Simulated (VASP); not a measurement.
# Sb2TeO4 (I-42m) in VASP: single point with PBE

Aim: the single point of Sb2TeO4 with PBE.

Everything below comes from runs of VASP 6.6.1. Logs are shortened: lines on timing, memory, paths and dates and some standing lists are left out, and cuts for length are marked.

## (1) The cell of the first run

It takes space group I-42m (No. 121, tetragonal). Conventional cell: a = 5.324 Å, b = 5.324 Å, c = 11.404 Å, α = 90.00°, β = 90.00°, γ = 90.00°. Within 2.8 Å of Sb (site symmetry -4) lie 4 O at 2.09 Å. Te (site symmetry -42m) has 4 O at 2.55 Å within 3.4 Å. Within 2.8 Å of O (site symmetry m) lie 2 Sb at 2.09 Å and 1 Te at 2.55 Å.

The cell was generated, and may not be a known phase.

## (2) Single point, PBE

Contents of INCAR:

```
ALGO = Normal
EDIFF = 1E-6
ENCUT = 600
GGA = PE
GGA_COMPAT = F
ISIF = 2
ISMEAR = 0
LASPH = T
LCHARG = F
LREAL = F
LWAVE = F
NBANDS = 29
NELM = 120
PREC = Accurate
SIGMA = 0.15
```

Contents of KPOINTS:

```
k-points
0
Gamma
  3 3 3
```

Contents of POSCAR:

```
Sb2TeO4
1.0
   -2.6621389452      2.6621389452      5.7019522321
    2.6621389452     -2.6621389452      5.7019522321
    2.6621389452      2.6621389452     -5.7019522321
Sb Te O
2 1 4
Direct
    0.7500000000      0.2500000000      0.5000000000
    0.2500000000      0.7500000000      0.5000000000
    0.5000000000      0.5000000000      0.0000000000
    0.1152686975      0.1152686975      0.5828748957
    0.4676061983      0.8847313025      0.0000000000
    0.5323938017      0.5323938017      0.4171251043
    0.8847313025      0.4676061983      0.0000000000
```

Potentials or basis: VASP PAW PBE potentials, release 64 (Sb, Te, O).

Command:

```sh
cat potpaw_PBE.64/Sb/POTCAR potpaw_PBE.64/Te/POTCAR potpaw_PBE.64/O/POTCAR > POTCAR
mpirun -np 1 vasp_std > vasp.out
```

OUTCAR:

```text
EDIFF = 1E-6
   ENCUT = 600
   GGA = PE
   ISIF = 2
   ISMEAR = 0
   LASPH = T
   LREAL = F
   NELM = 120
   PREC = Accurate

 ion  position               nearest neighbor table
   1  0.750  0.250  0.500-   6 2.09   7 2.09   5 2.09   4 2.09   2 3.76   2 3.76   2 3.76   2 3.76

   2  0.250  0.750  0.500-   6 2.09   5 2.09   7 2.09   4 2.09   1 3.76   1 3.76   1 3.76   1 3.76

   3  0.500  0.500  0.000-   4 2.55   5 2.55   7 2.55   6 2.55
   4  0.115  0.115  0.583-   1 2.09   2 2.09   3 2.55
   5  0.468  0.885  0.000-   1 2.09   2 2.09   3 2.55
   6  0.532  0.532  0.417-   1 2.09   2 2.09   3 2.55
   7  0.885  0.468  0.000-   2 2.09   1 2.09   3 2.55

  LATTYP: Found a body centered tetragonal cell.
 ALAT       =     5.3242778904
 C/A-ratio  =     2.1418687565

  Lattice vectors:

 A1 = (  -2.6621389452,   2.6621389452,   5.7019522321)
 A2 = (   2.6621389452,  -2.6621389452,   5.7019522321)
 A3 = (   2.6621389452,   2.6621389452,  -5.7019522321)

Analysis of symmetry for initial positions (statically):
=====================================================================
 Subroutine PRICEL returns:
 Original cell was already a primitive cell.

 Routine SETGRP: Setting up the symmetry group for a
 body centered tetragonal supercell.

 Subroutine GETGRP returns: Found  8 space group operations
 (whereof  8 operations were pure point group operations)
 out of a pool of 16 trial point group operations.

The static configuration has the point symmetry D_2d.

Analysis of symmetry for dynamics (positions and initial velocities):
=====================================================================
 Subroutine PRICEL returns:
 Original cell was already a primitive cell.

 Routine SETGRP: Setting up the symmetry group for a
 body centered tetragonal supercell.

 Subroutine GETGRP returns: Found  8 space group operations
 (whereof  8 operations were pure point group operations)
 out of a pool of 16 trial point group operations.

The dynamic configuration has the point symmetry D_2d.

 Subroutine INISYM returns: Found  8 space group operations
 (whereof  8 operations are pure point group operations),
 and found     1 'primitive' translations

----------------------------------------------------------------------------------------

                                     Primitive cell

  volume of cell :     161.6386

  direct lattice vectors                    reciprocal lattice vectors
    -2.662138945  2.662138945  5.701952232     0.000000000  0.187818897  0.087689265
     2.662138945 -2.662138945  5.701952232     0.187818897  0.000000000  0.087689265
     2.662138945  2.662138945 -5.701952232     0.187818897  0.187818897  0.000000000

  length of vectors
     6.832732015  6.832732015  6.832732015     0.207280837  0.207280837  0.265616031

  position of ions in fractional coordinates (direct lattice)
     0.750000000  0.250000000  0.500000000
     0.250000000  0.750000000  0.500000000
     0.500000000  0.500000000  0.000000000
     0.115268697  0.115268697  0.582874896
     0.467606198  0.884731303  0.000000000
     0.532393802  0.532393802  0.417125104
     0.884731303  0.467606198  0.000000000

  ion indices of the primitive-cell ions
   primitive index   ion index
                 1           1
                 2           2
                 3           3
                 4           4
                 5           5
                 6           6
                 7           7

----------------------------------------------------------------------------------------

 KPOINTS: k-points

Automatic generation of k-mesh.
 Grid dimensions read from file:
 generate k-points for:    3    3    3

 Generating k-lattice:

  Cartesian coordinates                     Fractional coordinates (reciprocal lattice)
     0.000000000  0.062606299  0.029229755     0.333333333  0.000000000 -0.000000000
     0.062606299  0.000000000  0.029229755     0.000000000  0.333333333 -0.000000000
     0.062606299  0.062606299  0.000000000     0.000000000  0.000000000  0.333333333

  Length of vectors
     0.069093612  0.069093612  0.088538677

  Shift w.r.t. Gamma in fractional coordinates (k-lattice)
     0.000000000  0.000000000  0.000000000

 Subroutine IBZKPT returns following result:
 ===========================================

 Found      6 irreducible k-points:

 Following reciprocal coordinates:
            Coordinates               Weight
  0.000000  0.000000  0.000000      1.000000
  0.333333  0.000000 -0.000000      8.000000
  0.333333  0.333333 -0.000000      8.000000
 -0.333333  0.333333  0.000000      4.000000
 -0.333333  0.333333  0.333333      4.000000
 -0.333333 -0.333333  0.333333      2.000000
   k-points           NKPTS =      6   k-points in BZ     NKDIM =      6   number of bands    NBANDS=     29
   number of dos      NEDOS =    301   number of ions     NIONS =      7
   total plane-waves  NPLWV = 175616
   dimension x,y,z NGX =    56 NGY =   56 NGZ =   56
   dimension x,y,z NGXF=   112 NGYF=  112 NGZF=  112
   ions per type =               2   1   4
   NGX,Y,Z   is equivalent  to a cutoff of  13.63, 13.63, 13.63 a.u.
   NGXF,Y,Z  is equivalent  to a cutoff of  27.25, 27.25, 27.25 a.u.
 SYSTEM =  unknown system
   PREC   = accura    normal or accurate (medium, high low for compatibility)
   ISTART =      0    job   : 0-new  1-cont  2-samecut
   ICHARG =      2    charge: 1-file 2-atom 10-const
   ISPIN  =      1    spin polarized calculation?
   LNONCOLLINEAR =      F non collinear calculations
   LSORBIT =      F    spin-orbit coupling
   LASPH  =      T    aspherical Exc in radial PAW
   ENCUT  =  600.0 eV  44.10 Ry    6.64 a.u.  13.65 13.65 13.65*2*pi/ulx,y,z
   NELM   =    120;   NELMIN=  2; NELMDL= -5     # of ELM steps
   EDIFF  = 0.1E-05   stopping-criterion for ELM
   LREAL  =      F    real-space projection
   EDIFFG = 0.1E-04   stopping-criterion for IOM
   NSW    =      0    number of steps for IOM
   IBRION =     -1    ionic relax: 0-MD 1-quasi-New 2-CG
   NFREE  =      0    steps in history (QN), initial steepest desc. (CG)
   ISIF   =      2    stress and relaxation
   ISYM   =      2    0-nonsym 1-usesym 2-fastsym
   POTIM  = 0.5000    time-step for ionic-motion
   TEBEG  =    0.0;   TEEND  =   0.0 temperature during run
   PSTRESS=    0.0 pullay stress
   NELECT =      40.0000    total number of electrons
   NUPDOWN=      -1.0000    fix difference up-down
   EMIN   =  10.00;   EMAX   =-10.00  energy-range for DOS
   EFERMI =   0.00;   METHOD = LEGACY
   ISMEAR =     0;   SIGMA  =   0.15  broadening in eV -4-tet -1-fermi 0-gaus
   EFERMI_NEDOS =   21; number of points for ismear=-14 and -15
   IALGO  =     38    algorithm
   IMIX   =      4    mixing-type and parameters
     AMIX     =   0.40;   BMIX     =  1.00
     AMIX_MAG =   1.60;   BMIX_MAG =  1.00
  volume/ion in A,a.u.               =      23.09       155.83
  Fermi-wavevector in a.u.,A,eV,Ry     =   1.027811  1.942281 14.373126  1.056395
  Thomas-Fermi vector in A             =   2.161775
   LORBIT       =      0    0 simple, 1 ext, 2 COOP (PROOUT), +10 PAW based schemes
   GGA     = PE    functional components
   LHFCALC =     F    Hartree Fock is set to
   AEXX    =    0.0000 exact exchange contribution
   IVDW    =     0    specifies the selected vdW correction
   LEPSILON=     F    determine dielectric tensor
   LRPA    =     F    only Hartree local field effects (RPA)
 non-spin polarized calculation
 Gauss-broadening in eV      SIGMA  =   0.15
  energy-cutoff  :      600.00
  volume of cell :      161.64
 maximum number of plane-waves:      5399
 NGX is ok and might be reduce to    54

 number of electron      39.9999997 magnetization

 Free energy of the ion-electron system (eV)
  ---------------------------------------------------
  ext. energy  EPLUGINS =         0.00000000
  ---------------------------------------------------
  free energy    TOTEN  =       -35.23095783 eV

  energy without entropy =      -35.16872277  energy(sigma->0) =      -35.19984030

 E-fermi :   3.3757     XC(G=0):  -8.2454

 val. band max:        3.2858397048   @ k =   0.3333   0.3333  -0.0000
 cond. band min:       3.3773201400   @ k =   0.3333   0.3333  -0.0000
 fundamental gap:      0.0914804352
 Fermi energy:         3.3757367890

 k-point     1 :       0.0000    0.0000    0.0000
  band No.  band energies     occupation
      1     -16.2920      2.00000
      2     -15.2736      2.00000
      3     -15.2736      2.00000
      4     -15.0109      2.00000
      5      -7.5883      2.00000
      6      -7.3042      2.00000
[... 21 lines left out ...]
     28       9.7355      0.00000
     29       9.7355      0.00000

 k-point     2 :       0.3333    0.0000   -0.0000
  band No.  band energies     occupation
      1     -16.0662      2.00000
      2     -15.5626      2.00000
      3     -15.2098      2.00000
      4     -15.0761      2.00000
      5      -7.2919      2.00000
      6      -6.9383      2.00000
[... 21 lines left out ...]
     28       8.6888      0.00000
     29       9.5984      0.00000

 k-point     3 :       0.3333    0.3333   -0.0000
  band No.  band energies     occupation
      1     -15.8652      2.00000
      2     -15.5036      2.00000
      3     -15.3942      2.00000
      4     -15.1980      2.00000
      5      -7.2369      2.00000
      6      -6.6378      2.00000
[... 21 lines left out ...]
     28       9.0637      0.00000
     29       9.9731      0.00000

 k-point     4 :      -0.3333    0.3333    0.0000
  band No.  band energies     occupation
      1     -15.8841      2.00000
      2     -15.5017      2.00000
      3     -15.3799      2.00000
      4     -15.1907      2.00000
      5      -7.2654      2.00000
      6      -6.6551      2.00000
[... 21 lines left out ...]
     28       9.1447      0.00000
     29       9.8779      0.00000

 k-point     5 :      -0.3333    0.3333    0.3333
  band No.  band energies     occupation
      1     -16.0418      2.00000
      2     -15.5765      2.00000
      3     -15.2031      2.00000
      4     -15.1018      2.00000
      5      -7.2777      2.00000
      6      -6.8904      2.00000
[... 21 lines left out ...]
     28       8.7388      0.00000
     29       9.3090      0.00000

 k-point     6 :      -0.3333   -0.3333    0.3333
  band No.  band energies     occupation
      1     -16.2648      2.00000
      2     -15.2747      2.00000
      3     -15.2747      2.00000
      4     -15.0528      2.00000
      5      -7.5988      2.00000
      6      -7.2299      2.00000
[... 21 lines left out ...]
     28       9.2621      0.00000
     29       9.6951      0.00000

------------------------ aborting loop because EDIFF is reached ----------------------------------------

  FORCE on cell =-STRESS in cart. coord.  units (eV):
  Direction    XX          YY          ZZ          XY          YZ          ZX
  --------------------------------------------------------------------------------------
  -------------------------------------------------------------------------------------
  Total       -0.2365432     -0.2365432      0.2781793      0.0000000     -0.0000000      0.0000000
  in kB       -2.3446389     -2.3446389      2.7573404      0.0000000     -0.0000000      0.0000000
  external PRESSURE =      -0.6439791 kB  Pullay stress =       0.0000000 kB

 VOLUME and BASIS-vectors are now :
 -----------------------------------------------------------------------------
  energy-cutoff  :      600.00
  volume of cell :      161.64
      direct lattice vectors                 reciprocal lattice vectors
    -2.662138945  2.662138945  5.701952232     0.000000000  0.187818897  0.087689265
     2.662138945 -2.662138945  5.701952232     0.187818897  0.000000000  0.087689265
     2.662138945  2.662138945 -5.701952232     0.187818897  0.187818897  0.000000000

 POSITION                                       TOTAL-FORCE (eV/Angst)
 -----------------------------------------------------------------------------------
      0.00000      2.66214      2.85098        -0.000000      0.000000     -0.000000
      2.66214      0.00000      2.85098         0.000000      0.000000     -0.000000
      0.00000      0.00000      5.70195         0.000000      0.000000     -0.000000
      1.55169      1.55169     -2.00901        -0.004745     -0.004745      0.008975
      1.11044     -1.11044      7.71096         0.004745     -0.004745     -0.008975
      1.11044      1.11044      3.69294         0.004745      0.004745      0.008975
     -1.11044      1.11044      7.71096        -0.004745      0.004745     -0.008975
 -----------------------------------------------------------------------------------
    total drift:                                0.000001      0.000001      0.000001

  FREE ENERGIE OF THE ION-ELECTRON SYSTEM (eV)
  ---------------------------------------------------
  free  energy   TOTEN  =       -35.2309578310 eV

  energy  without entropy=      -35.1687227674  energy(sigma->0) =      -35.19984030
```

Wall time 78 s (1 thread of Intel Xeon (Emerald Rapids), shared host); peak memory 0.43 GiB.

Results:

| Quantity | Value |
| --- | --- |
| Free energy | -35.2310 eV |
| Pressure | -0.1 GPa |
| Largest force | 0.011 eV/Å |
| Band gap on the k mesh | zero (bands 20 and 21 overlap by 0.05 eV) |

Forces in eV/Å, atoms in the order of the input:
```
Sb   0.000  0.000  0.000
Sb   0.000  0.000  0.000
Te   0.000  0.000  0.000
O   -0.005 -0.005  0.009
O    0.005 -0.005 -0.009
O    0.005  0.005  0.009
O   -0.005  0.005 -0.009
```

Stress tensor (GPa, compression positive):
```
-0.23  0.00  0.00
 0.00 -0.23  0.00
 0.00  0.00  0.28
```

Caveat: the k points lie up to 0.43 Å⁻¹ apart; semilocal functionals underestimate gaps, and a narrow one can read as zero; spin-orbit coupling is left out, which moves the levels of the heavy elements.

The gap in the log of VASP goes by the Fermi energy; the results here count the filled bands.